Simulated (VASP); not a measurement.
# Sm4TaI (P4/mmm) in VASP: relaxation of cell and atoms with PBE

Aim: the relaxation of cell and atoms of Sm4TaI with PBE.

Everything below comes from runs of VASP 6.6.1. Logs are shortened: lines on timing, memory, paths and dates and some standing lists are left out, and cuts for length are marked.

**1. The cell of the first run**

The structure is tetragonal, space group P4/mmm (No. 123). Conventional cell: a = 5.188 Å, b = 5.188 Å, c = 7.446 Å, α = 90.00°, β = 90.00°, γ = 90.00°. Sm (site symmetry 2mm) has 2 Ta at 3.08 Å and 2 I at 3.31 Å and 6 Sm at 3.33 to 4.12 Å within 4.2 Å. Ta (site symmetry 4/mmm) has 8 Sm at 3.08 Å within 4.1 Å. Within 4.4 Å of I (site symmetry 4/mmm) lie 8 Sm at 3.31 Å.

The cell was generated, and may not be a known phase.

**2. Relaxation of cell and atoms, PBE**

INCAR

```
PREC     = Accurate       # precision mode
ENCUT    = 500            # plane-wave cutoff, eV
EDIFF    = 1E-7           # SCF threshold, eV
ISMEAR   = 0              # smearing method
SIGMA    = 0.1            # smearing width, eV
LREAL    = False          # projectors in reciprocal space
LASPH    = True           # aspherical terms in the spheres
NELM     = 200            # most SCF steps
ALGO     = Normal         # electronic algorithm
ISIF     = 3              # what is computed and relaxed
LWAVE    = False          # write WAVECAR
LCHARG   = False          # write CHGCAR
GGA      = PE             # functional
IBRION   = 2              # ionic algorithm
NSW      = 100            # ionic steps
EDIFFG   = -0.01          # ionic threshold
GGA_COMPAT= False        
NELMIN   = 4            
LMAXMIX  = 6              # l up to which the mixer works
```

KPOINTS

```
Automatic mesh
0
Gamma
  8 8 6
```

POSCAR

```
Sm4TaI
1.0
    5.1876981377      0.0000000000      0.0000000000
    0.0000000000      5.1876981377      0.0000000000
    0.0000000000      0.0000000000      7.4460687585
Sm Ta I
4 1 1
Direct
    0.5000000000      0.0000000000      0.7765828133
    0.0000000000      0.5000000000      0.2234171867
    0.5000000000      0.0000000000      0.2234171867
    0.0000000000      0.5000000000      0.7765828133
    0.0000000000      0.0000000000      0.0000000000
    0.5000000000      0.5000000000      0.5000000000
```

Potentials or basis: VASP PAW PBE potentials, release 64 (Sm_3, Ta_pv, I), 4f in core.

Started as:

```
cat potpaw_PBE.64/Sm_3/POTCAR potpaw_PBE.64/Ta_pv/POTCAR potpaw_PBE.64/I/POTCAR > POTCAR
mpirun -np 1 vasp_std > vasp.out
```

OUTCAR:

```text
PREC = Accurate
   ENCUT = 500
   EDIFF = 1E-7
   ISMEAR = 0
   LREAL = False
   LASPH = True
   NELM = 200
   ISIF = 3
   GGA = PE
   IBRION = 2
   NSW = 100
   EDIFFG = -0.01
   NELMIN = 4

 ion  position               nearest neighbor table
   1  0.500  0.000  0.777-   5 3.08   5 3.08   6 3.31   6 3.31   3 3.33   4 3.67   4 3.67   4 3.67
                             4 3.67
   2  0.000  0.500  0.223-   5 3.08   5 3.08   6 3.31   6 3.31   4 3.33   3 3.67   3 3.67   3 3.67
                             3 3.67
   3  0.500  0.000  0.223-   5 3.08   5 3.08   6 3.31   6 3.31   1 3.33   2 3.67   2 3.67   2 3.67
                             2 3.67
   4  0.000  0.500  0.777-   5 3.08   5 3.08   6 3.31   6 3.31   2 3.33   1 3.67   1 3.67   1 3.67
                             1 3.67
   5  0.000  0.000  0.000-   1 3.08   2 3.08   3 3.08   4 3.08   2 3.08   4 3.08   1 3.08   3 3.08

   6  0.500  0.500  0.500-   1 3.31   2 3.31   3 3.31   4 3.31   1 3.31   3 3.31   2 3.31   4 3.31

  LATTYP: Found a simple tetragonal cell.
 ALAT       =     5.1876981377
 C/A-ratio  =     1.4353319258

  Lattice vectors:

 A1 = (   5.1876981377,   0.0000000000,   0.0000000000)
 A2 = (   0.0000000000,   5.1876981377,   0.0000000000)
 A3 = (   0.0000000000,   0.0000000000,   7.4460687585)

Analysis of symmetry for initial positions (statically):
=====================================================================
 Subroutine PRICEL returns:
 Original cell was already a primitive cell.

 Routine SETGRP: Setting up the symmetry group for a
 simple tetragonal supercell.

 Subroutine GETGRP returns: Found 16 space group operations
 (whereof 16 operations were pure point group operations)
 out of a pool of 16 trial point group operations.

The static configuration has the point symmetry D_4h.

Analysis of symmetry for dynamics (positions and initial velocities):
=====================================================================
 Subroutine PRICEL returns:
 Original cell was already a primitive cell.

 Routine SETGRP: Setting up the symmetry group for a
 simple tetragonal supercell.

 Subroutine GETGRP returns: Found 16 space group operations
 (whereof 16 operations were pure point group operations)
 out of a pool of 16 trial point group operations.

The dynamic configuration has the point symmetry D_4h.

 Subroutine INISYM returns: Found 16 space group operations
 (whereof 16 operations are pure point group operations),
 and found     1 'primitive' translations

----------------------------------------------------------------------------------------

                                     Primitive cell

  volume of cell :     200.3902

  direct lattice vectors                    reciprocal lattice vectors
     5.187698138  0.000000000  0.000000000     0.192763722  0.000000000  0.000000000
     0.000000000  5.187698138  0.000000000     0.000000000  0.192763722  0.000000000
     0.000000000  0.000000000  7.446068759     0.000000000  0.000000000  0.134299055

  length of vectors
     5.187698138  5.187698138  7.446068759     0.192763722  0.192763722  0.134299055

  position of ions in fractional coordinates (direct lattice)
     0.500000000  0.000000000  0.776582813
     0.000000000  0.500000000  0.223417187
     0.500000000  0.000000000  0.223417187
     0.000000000  0.500000000  0.776582813
     0.000000000  0.000000000  0.000000000
     0.500000000  0.500000000  0.500000000

  ion indices of the primitive-cell ions
   primitive index   ion index
                 1           1
                 2           2
                 3           3
                 4           4
                 5           5
                 6           6

----------------------------------------------------------------------------------------

 KPOINTS: Automatic mesh

Automatic generation of k-mesh.
 Grid dimensions read from file:
 generate k-points for:    8    8    6

 Generating k-lattice:

  Cartesian coordinates                     Fractional coordinates (reciprocal lattice)
     0.024095465  0.000000000  0.000000000     0.125000000  0.000000000  0.000000000
     0.000000000  0.024095465  0.000000000     0.000000000  0.125000000  0.000000000
     0.000000000  0.000000000  0.022383176     0.000000000  0.000000000  0.166666667

  Length of vectors
     0.024095465  0.024095465  0.022383176

  Shift w.r.t. Gamma in fractional coordinates (k-lattice)
     0.000000000  0.000000000  0.000000000

 Subroutine IBZKPT returns following result:
 ===========================================

 Found     60 irreducible k-points:

 Following reciprocal coordinates:
            Coordinates               Weight
  0.000000  0.000000  0.000000      1.000000
  0.125000  0.000000  0.000000      4.000000
  0.250000  0.000000  0.000000      4.000000
  0.375000  0.000000  0.000000      4.000000
  0.500000  0.000000  0.000000      2.000000
  0.125000  0.125000  0.000000      4.000000
[... 16 lines left out ...]
  0.375000  0.125000  0.166667     16.000000
  0.500000  0.125000  0.166667      8.000000
 [... further k-points ...]
   k-points           NKPTS =     60   k-points in BZ     NKDIM =     60   number of bands    NBANDS=     37
   number of dos      NEDOS =    301   number of ions     NIONS =      6
   total plane-waves  NPLWV =  86400
   dimension x,y,z NGX =    40 NGY =   40 NGZ =   54
   dimension x,y,z NGXF=    80 NGYF=   80 NGZF=  108
   ions per type =               4   1   1
   NGX,Y,Z   is equivalent  to a cutoff of  12.82, 12.82, 12.06 a.u.
   NGXF,Y,Z  is equivalent  to a cutoff of  25.64, 25.64, 24.11 a.u.
 SYSTEM =  unknown system
   PREC   = accura    normal or accurate (medium, high low for compatibility)
   ISTART =      0    job   : 0-new  1-cont  2-samecut
   ICHARG =      2    charge: 1-file 2-atom 10-const
   ISPIN  =      1    spin polarized calculation?
   LNONCOLLINEAR =      F non collinear calculations
   LSORBIT =      F    spin-orbit coupling
   LASPH  =      T    aspherical Exc in radial PAW
   ENCUT  =  500.0 eV  36.75 Ry    6.06 a.u.   9.46  9.46 13.58*2*pi/ulx,y,z
   NELM   =    200;   NELMIN=  4; NELMDL= -5     # of ELM steps
   EDIFF  = 0.1E-06   stopping-criterion for ELM
   LREAL  =      F    real-space projection
   EDIFFG = -.1E-01   stopping-criterion for IOM
   NSW    =    100    number of steps for IOM
   IBRION =      2    ionic relax: 0-MD 1-quasi-New 2-CG
   NFREE  =      1    steps in history (QN), initial steepest desc. (CG)
   ISIF   =      3    stress and relaxation
   ISYM   =      2    0-nonsym 1-usesym 2-fastsym
   POTIM  = 0.5000    time-step for ionic-motion
   TEBEG  =    0.0;   TEEND  =   0.0 temperature during run
   PSTRESS=    0.0 pullay stress
   NELECT =      62.0000    total number of electrons
   NUPDOWN=      -1.0000    fix difference up-down
   EMIN   =  10.00;   EMAX   =-10.00  energy-range for DOS
   EFERMI =   0.00;   METHOD = LEGACY
   ISMEAR =     0;   SIGMA  =   0.10  broadening in eV -4-tet -1-fermi 0-gaus
   EFERMI_NEDOS =   21; number of points for ismear=-14 and -15
   IALGO  =     38    algorithm
   IMIX   =      4    mixing-type and parameters
     AMIX     =   0.40;   BMIX     =  1.00
     AMIX_MAG =   1.60;   BMIX_MAG =  1.00
  volume/ion in A,a.u.               =      33.40       225.38
  Fermi-wavevector in a.u.,A,eV,Ry     =   1.107252  2.092403 16.680846  1.226008
  Thomas-Fermi vector in A             =   2.243764
   LORBIT       =      0    0 simple, 1 ext, 2 COOP (PROOUT), +10 PAW based schemes
   GGA     = PE    functional components
   LHFCALC =     F    Hartree Fock is set to
   AEXX    =    0.0000 exact exchange contribution
   IVDW    =     0    specifies the selected vdW correction
   LEPSILON=     F    determine dielectric tensor
   LRPA    =     F    only Hartree local field effects (RPA)
 conjugate gradient relaxation of ions
 non-spin polarized calculation
 Gauss-broadening in eV      SIGMA  =   0.10
  energy-cutoff  :      500.00
  volume of cell :      200.39
 maximum number of plane-waves:      5123
 NGX is ok and might be reduce to    40
   NGX = 19   NGY = 19   NGZ = 27

--------------------------------------- Ionic step        1  -------------------------------------------

 number of electron      61.9999999 magnetization

 Free energy of the ion-electron system (eV)
  ---------------------------------------------------
  ext. energy  EPLUGINS =         0.00000000
  ---------------------------------------------------
  free energy    TOTEN  =       -30.67560946 eV

  energy without entropy =      -30.63269547  energy(sigma->0) =      -30.65415247

------------------------ aborting loop because EDIFF is reached ----------------------------------------

  FORCE on cell =-STRESS in cart. coord.  units (eV):
  Direction    XX          YY          ZZ          XY          YZ          ZX
  --------------------------------------------------------------------------------------
  -------------------------------------------------------------------------------------
  Total        0.1909155      0.1909155      0.3669002      0.0000000     -0.0000000      0.0000000
  in kB        1.5264247      1.5264247      2.9334731      0.0000000     -0.0000000      0.0000000
  external PRESSURE =       1.9954408 kB  Pullay stress =       0.0000000 kB
[... 145 lines left out ...]
  energy  without entropy=      -30.6338342336  energy(sigma->0) =      -30.65533997

--------------------------------------- Ionic step        5  -------------------------------------------

 number of electron      62.0000000 magnetization

 Free energy of the ion-electron system (eV)
  ---------------------------------------------------
  ext. energy  EPLUGINS =         0.00000000
  ---------------------------------------------------
  free energy    TOTEN  =       -30.67727745 eV

  energy without entropy =      -30.63422573  energy(sigma->0) =      -30.65575159

 E-fermi :   3.6036     XC(G=0):  -9.4911

 val. band max:        3.6008482191   @ k =   0.0000   0.0000   0.1667
 cond. band min:       3.6064782173   @ k =   0.5000   0.5000   0.5000
 fundamental gap:      0.0056299982
 Fermi energy:         3.6035702392

 k-point     1 :       0.0000    0.0000    0.0000
  band No.  band energies     occupation
      1     -37.5448      2.00000
      2     -37.5027      2.00000
      3     -37.4902      2.00000
      4     -37.4474      2.00000
      5     -30.2485      2.00000
      6     -30.0972      2.00000
[... 949 lines left out ...]
     36       4.9576      0.00000
     37       5.2123      0.00000

 [... further k-points ...]

------------------------ aborting loop because EDIFF is reached ----------------------------------------

  FORCE on cell =-STRESS in cart. coord.  units (eV):
  Direction    XX          YY          ZZ          XY          YZ          ZX
  --------------------------------------------------------------------------------------
  -------------------------------------------------------------------------------------
  Total       -0.0235347     -0.0235347      0.0114343      0.0000000     -0.0000000      0.0000000
  in kB       -0.1868498     -0.1868498      0.0907810      0.0000000     -0.0000000      0.0000000
  external PRESSURE =      -0.0943062 kB  Pullay stress =       0.0000000 kB
[... 21 lines left out ...]
  FREE ENERGIE OF THE ION-ELECTRON SYSTEM (eV)
  ---------------------------------------------------
  free  energy   TOTEN  =       -30.6772774501 eV

  energy  without entropy=      -30.6342257328  energy(sigma->0) =      -30.65575159

 reached required accuracy - stopping structural energy minimisation
```

Run time: 18 min. Hardware: 1 thread of Intel Xeon Platinum 8488C (Sapphire Rapids), shared host; peak memory 0.57 GiB.

What came out:

```yaml
Free_energy: -30.6773 eV
Relaxed_volume: 33.63 Å³/atom
Relaxed_cell: a = 5.189 Å, b = 5.189 Å, c = 7.493 Å, α = 90.00°, β = 90.00°, γ = 90.00°
Space_group_after_relaxing_to_0.1_Å: P4/mmm (No. 123)
Energy_gained_by_relaxing: 0.3 meV/atom
Ionic_steps: 5
Pressure_after_relaxing: 0.0 GPa
Largest_force_after_relaxing: 0.004 eV/Å
Band_gap_on_the_k_mesh: zero (bands 31 and 32 overlap by 0.57 eV)
```

Forces on the atoms (eV/Å):
```
Sm   0.000  0.000  0.004
Sm   0.000  0.000 -0.004
Sm   0.000  0.000 -0.004
Sm   0.000  0.000  0.004
Ta   0.000  0.000  0.000
I    0.000  0.000  0.000
```

The path:
```
step  energy change (eV)  largest force (eV/Å)  pressure (GPa)  volume (Å³)
   1              0.0000                0.0165            0.20       200.39
   2             -0.0009                0.0358           -0.04       201.60
   3             -0.0009                0.0350           -0.03       201.55
   4             -0.0012                0.0272           -0.03       201.62
   5             -0.0017                0.0038           -0.01       201.80
```

Final structure:
```
Sm Ta I
1.0
     5.18949    0.00000    0.00000
     0.00000    5.18949    0.00000
     0.00000    0.00000    7.49336
Sm Ta I
4 1 1
Direct
  0.50000 0.00000 0.77767
  0.00000 0.50000 0.22233
  0.50000 0.00000 0.22233
  0.00000 0.50000 0.77767
  0.00000 0.00000 0.00000
  0.50000 0.50000 0.50000
```

Caveat: spin-orbit coupling is left out, which moves the levels of the heavy elements; the 4f electrons are frozen in the core, so they carry no moment and show no levels; the run has no spin polarisation.
